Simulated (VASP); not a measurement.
# Si (Fd-3m) in VASP: single point with PBE+D3(BJ)

Aim: the single point of Si with PBE+D3(BJ).

Program: VASP 6.6.1. These are calculated values, not measurements. Logs are shortened: lines on timing, memory, paths and dates and some standing lists are left out, and cuts for length are marked.

### Step 1. The cell of the first run

Symmetry: Fd-3m, No. 227, cubic system. Conventional cell: a = 5.440 Å, b = 5.440 Å, c = 5.440 Å, α = 90.00°, β = 90.00°, γ = 90.00°. Si (site symmetry -43m) has 4 Si at 2.36 Å within 3.1 Å.

### Step 2. Single point, PBE+D3(BJ)

Input file INCAR:

```
SYSTEM = Si
PREC     = Accurate       ! precision mode
ENCUT    = 500            ! plane-wave cutoff, eV
EDIFF    = 1E-6           ! SCF threshold, eV
ISMEAR   = 0              ! smearing method
SIGMA    = 0.1            ! smearing width, eV
LREAL    = .False.        ! projectors in reciprocal space
LASPH    = .True.         ! aspherical terms in the spheres
NELM     = 120            ! most SCF steps
ALGO     = Normal         ! electronic algorithm
ISIF     = 2              ! what is computed and relaxed
LWAVE    = .False.        ! write WAVECAR
LCHARG   = .True.         ! write CHGCAR
GGA      = PE             ! functional
IVDW     = 12             ! dispersion correction
LELF     = .True.         ! ELF
LVHAR    = .True.       
NBANDS   = 11             ! bands
GGA_COMPAT= .False.
```

Input file KPOINTS:

```
Automatic mesh
0
Gamma
  6 6 6
  0 0 0
```

Input file POSCAR:

```
Si
1.0
    0.0000000000      2.7200000000      2.7200000000
    2.7200000000      0.0000000000      2.7200000000
    2.7200000000      2.7200000000      0.0000000000
Si
2
Direct
    0.0000000000      0.0000000000      0.0000000000
    0.2500000000      0.2500000000      0.2500000000
```

Potentials or basis: VASP PAW PBE potentials, release 64 (Si).

Run with:

```
$ cat potpaw_PBE.64/Si/POTCAR > POTCAR
$ mpirun -np 1 vasp_std > vasp.out
```

OUTCAR:

```text
SYSTEM = Si
   PREC = Accurate
   ENCUT = 500
   EDIFF = 1E-6
   ISMEAR = 0
   LREAL = .False.
   LASPH = .True.
   NELM = 120
   ISIF = 2
   GGA = PE
   IVDW = 12
 IVDW          = 12

 ion  position               nearest neighbor table
   1  0.000  0.000  0.000-   2 2.36   2 2.36   2 2.36   2 2.36
   2  0.250  0.250  0.250-   1 2.36   1 2.36   1 2.36   1 2.36

  LATTYP: Found a face centered cubic cell.
 ALAT       =     5.4400000000

  Lattice vectors:

 A1 = (   0.0000000000,   2.7200000000,   2.7200000000)
 A2 = (   2.7200000000,   0.0000000000,   2.7200000000)
 A3 = (   2.7200000000,   2.7200000000,   0.0000000000)

Analysis of symmetry for initial positions (statically):
=====================================================================
 Subroutine PRICEL returns:
 Original cell was already a primitive cell.

 Routine SETGRP: Setting up the symmetry group for a
 face centered cubic supercell.

 Subroutine GETGRP returns: Found 48 space group operations
 (whereof 24 operations were pure point group operations)
 out of a pool of 48 trial point group operations.

The static configuration has the point symmetry T_d .
 The point group associated with its full space group is O_h .

Analysis of symmetry for dynamics (positions and initial velocities):
=====================================================================
 Subroutine PRICEL returns:
 Original cell was already a primitive cell.

 Routine SETGRP: Setting up the symmetry group for a
 face centered cubic supercell.

 Subroutine GETGRP returns: Found 48 space group operations
 (whereof 24 operations were pure point group operations)
 out of a pool of 48 trial point group operations.

The dynamic configuration has the point symmetry T_d .
 The point group associated with its full space group is O_h .

 Subroutine INISYM returns: Found 48 space group operations
 (whereof 24 operations are pure point group operations),
 and found     1 'primitive' translations

----------------------------------------------------------------------------------------

                                     Primitive cell

  volume of cell :      40.2473

  direct lattice vectors                    reciprocal lattice vectors
     0.000000000  2.720000000  2.720000000    -0.183823529  0.183823529  0.183823529
     2.720000000  0.000000000  2.720000000     0.183823529 -0.183823529  0.183823529
     2.720000000  2.720000000  0.000000000     0.183823529  0.183823529 -0.183823529

  length of vectors
     3.846660890  3.846660890  3.846660890     0.318391693  0.318391693  0.318391693

  position of ions in fractional coordinates (direct lattice)
     0.000000000  0.000000000  0.000000000
     0.250000000  0.250000000  0.250000000

  ion indices of the primitive-cell ions
   primitive index   ion index
                 1           1
                 2           2

----------------------------------------------------------------------------------------

 KPOINTS: Automatic mesh

Automatic generation of k-mesh.
 Grid dimensions read from file:
 generate k-points for:    6    6    6

 Generating k-lattice:

  Cartesian coordinates                     Fractional coordinates (reciprocal lattice)
    -0.030637255  0.030637255  0.030637255     0.166666667  0.000000000  0.000000000
     0.030637255 -0.030637255  0.030637255     0.000000000  0.166666667  0.000000000
     0.030637255  0.030637255 -0.030637255     0.000000000  0.000000000  0.166666667

  Length of vectors
     0.053065282  0.053065282  0.053065282

  Shift w.r.t. Gamma in fractional coordinates (k-lattice)
     0.000000000  0.000000000  0.000000000

 Subroutine IBZKPT returns following result:
 ===========================================

 Found     16 irreducible k-points:

 Following reciprocal coordinates:
            Coordinates               Weight
  0.000000  0.000000  0.000000      1.000000
  0.166667  0.000000  0.000000      8.000000
  0.333333  0.000000  0.000000      8.000000
  0.500000  0.000000  0.000000      4.000000
  0.166667  0.166667  0.000000      6.000000
  0.333333  0.166667  0.000000     24.000000
[... 8 lines left out ...]
 -0.333333  0.333333  0.166667     24.000000
 -0.333333  0.500000  0.166667     12.000000
   k-points           NKPTS =     16   k-points in BZ     NKDIM =     16   number of bands    NBANDS=     11
   number of dos      NEDOS =    301   number of ions     NIONS =      2
   total plane-waves  NPLWV =  21952
   dimension x,y,z NGX =    28 NGY =   28 NGZ =   28
   dimension x,y,z NGXF=    56 NGYF=   56 NGZF=   56
   ions per type =               2
   NGX,Y,Z   is equivalent  to a cutoff of  12.10, 12.10, 12.10 a.u.
   NGXF,Y,Z  is equivalent  to a cutoff of  24.20, 24.20, 24.20 a.u.
 SYSTEM =  Si
   PREC   = accura    normal or accurate (medium, high low for compatibility)
   ISTART =      0    job   : 0-new  1-cont  2-samecut
   ICHARG =      2    charge: 1-file 2-atom 10-const
   ISPIN  =      1    spin polarized calculation?
   LNONCOLLINEAR =      F non collinear calculations
   LSORBIT =      F    spin-orbit coupling
   LASPH  =      T    aspherical Exc in radial PAW
   ENCUT  =  500.0 eV  36.75 Ry    6.06 a.u.   7.01  7.01  7.01*2*pi/ulx,y,z
   NELM   =    120;   NELMIN=  2; NELMDL= -5     # of ELM steps
   EDIFF  = 0.1E-05   stopping-criterion for ELM
   LREAL  =      F    real-space projection
   EDIFFG = 0.1E-04   stopping-criterion for IOM
   NSW    =      0    number of steps for IOM
   IBRION =     -1    ionic relax: 0-MD 1-quasi-New 2-CG
   NFREE  =      0    steps in history (QN), initial steepest desc. (CG)
   ISIF   =      2    stress and relaxation
   ISYM   =      2    0-nonsym 1-usesym 2-fastsym
   POTIM  = 0.5000    time-step for ionic-motion
   TEBEG  =    0.0;   TEEND  =   0.0 temperature during run
   PSTRESS=    0.0 pullay stress
   NELECT =       8.0000    total number of electrons
   NUPDOWN=      -1.0000    fix difference up-down
   EMIN   =  10.00;   EMAX   =-10.00  energy-range for DOS
   EFERMI =   0.00;   METHOD = LEGACY
   ISMEAR =     0;   SIGMA  =   0.10  broadening in eV -4-tet -1-fermi 0-gaus
   EFERMI_NEDOS =   21; number of points for ismear=-14 and -15
   IALGO  =     38    algorithm
   IMIX   =      4    mixing-type and parameters
     AMIX     =   0.40;   BMIX     =  1.00
     AMIX_MAG =   1.60;   BMIX_MAG =  1.00
  volume/ion in A,a.u.               =      20.12       135.80
  Fermi-wavevector in a.u.,A,eV,Ry     =   0.955416  1.805475 12.419671  0.912820
  Thomas-Fermi vector in A             =   2.084252
   LORBIT       =      0    0 simple, 1 ext, 2 COOP (PROOUT), +10 PAW based schemes
   GGA     = PE    functional components
   LHFCALC =     F    Hartree Fock is set to
   AEXX    =    0.0000 exact exchange contribution
   IVDW    =    12    specifies the selected vdW correction
   LEPSILON=     F    determine dielectric tensor
   LRPA    =     F    only Hartree local field effects (RPA)
 non-spin polarized calculation
 Gauss-broadening in eV      SIGMA  =   0.10
  energy-cutoff  :      500.00
  volume of cell :       40.25
 maximum number of plane-waves:      1034
   NGX = 13   NGY = 13   NGZ = 13

 number of electron       8.0000001 magnetization

 Free energy of the ion-electron system (eV)
  ---------------------------------------------------
  ext. energy  EPLUGINS =         0.00000000
  ---------------------------------------------------
  free energy    TOTEN  =       -10.82318878 eV

  energy without entropy =      -10.82318878  energy(sigma->0) =      -10.82318878

 E-fermi :   6.1343     XC(G=0):  -9.3844

 val. band max:        5.7819608198   @ k =   0.0000   0.0000   0.0000
 cond. band min:       6.4996111777   @ k =   0.5000   0.5000   0.0000
 fundamental gap:      0.7176503579
 Fermi energy:         6.1342908416

 k-point     1 :       0.0000    0.0000    0.0000
  band No.  band energies     occupation
      1      -6.1417      2.00000
      2       5.7820      2.00000
      3       5.7820      2.00000
      4       5.7820      2.00000
      5       8.3423      0.00000
      6       8.3423      0.00000
      7       8.3423      0.00000
      8       9.0972      0.00000
      9      13.4954      0.00000
     10      13.4954      0.00000
     11      13.7206      0.00000

 k-point     2 :       0.1667    0.0000    0.0000
  band No.  band energies     occupation
      1      -5.7821      2.00000
      2       3.4066      2.00000
      3       5.3341      2.00000
      4       5.3341      2.00000
      5       8.1180      0.00000
      6       8.9868      0.00000
      7       8.9868      0.00000
      8      11.1959      0.00000
      9      12.8632      0.00000
     10      12.8632      0.00000
     11      14.8485      0.00000

 k-point     3 :       0.3333    0.0000    0.0000
  band No.  band energies     occupation
      1      -4.7713      2.00000
      2       0.4651      2.00000
      3       4.7865      2.00000
      4       4.7865      2.00000
      5       7.5286      0.00000
      6       9.2856      0.00000
      7       9.2856      0.00000
      8      13.6308      0.00000
      9      13.7562      0.00000
     10      13.7562      0.00000
     11      14.8686      0.00000
[... 155 lines left out ...]
 k-point    15 :      -0.3333    0.3333    0.1667
  band No.  band energies     occupation
      1      -2.8838      2.00000
      2      -1.0437      2.00000
      3       1.7938      2.00000
      4       3.0368      2.00000
      5       9.1371      0.00000
      6       9.3294      0.00000
      7      11.8700      0.00000
      8      12.2818      0.00000
      9      13.3155      0.00000
     10      16.8549      0.00000
     11      17.7052      0.00000

 k-point    16 :      -0.3333    0.5000    0.1667
  band No.  band energies     occupation
      1      -1.8972      2.00000
      2      -1.8972      2.00000
      3       2.1585      2.00000
      4       2.1585      2.00000
      5       8.5295      0.00000
      6       8.5295      0.00000
      7      12.5264      0.00000
      8      12.5264      0.00000
      9      16.3255      0.00000
     10      16.3255      0.00000
     11      18.6987      0.00000

------------------------ aborting loop because EDIFF is reached ----------------------------------------

 Edisp (eV)   -0.62515

 E8    (eV) :    -0.2592

  FORCE on cell =-STRESS in cart. coord.  units (eV):
  Direction    XX          YY          ZZ          XY          YZ          ZX
  --------------------------------------------------------------------------------------
  -------------------------------------------------------------------------------------
  Total      -0.23139    -0.23139    -0.23139    -0.00000     0.00000     0.00000
  in kB      -9.21105    -9.21105    -9.21105    -0.00000     0.00000     0.00000
  external pressure =       -9.21 kB  Pullay stress =        0.00 kB

 VOLUME and BASIS-vectors are now :
 -----------------------------------------------------------------------------
  energy-cutoff  :      500.00
  volume of cell :       40.25
      direct lattice vectors                 reciprocal lattice vectors
     0.000000000  2.720000000  2.720000000    -0.183823529  0.183823529  0.183823529
     2.720000000  0.000000000  2.720000000     0.183823529 -0.183823529  0.183823529
     2.720000000  2.720000000  0.000000000     0.183823529  0.183823529 -0.183823529

 POSITION                                       TOTAL-FORCE (eV/Angst)
 -----------------------------------------------------------------------------------
      0.00000      0.00000      0.00000         0.000000      0.000000      0.000000
      1.36000      1.36000      1.36000        -0.000000     -0.000000     -0.000000
 -----------------------------------------------------------------------------------
    total drift:                                0.000000      0.000000     -0.000000

  FREE ENERGIE OF THE ION-ELECTRON SYSTEM (eV)
  ---------------------------------------------------
  free  energy   TOTEN  =       -11.4483373195 eV

  energy  without entropy=      -11.4483373130  energy(sigma->0) =      -11.44833732
```

It took 8 s on 1 thread of AMD EPYC (Zen 3), shared host; peak memory 0.13 GiB.

What came out:

```
Free energy                : -11.4483 eV
Pressure                   : -0.9 GPa
Band gap on the k mesh     : 0.72 eV (least direct gap 2.56 eV)
Dispersion energy per atom : -0.313 eV
```

A k mesh can miss the band edges.
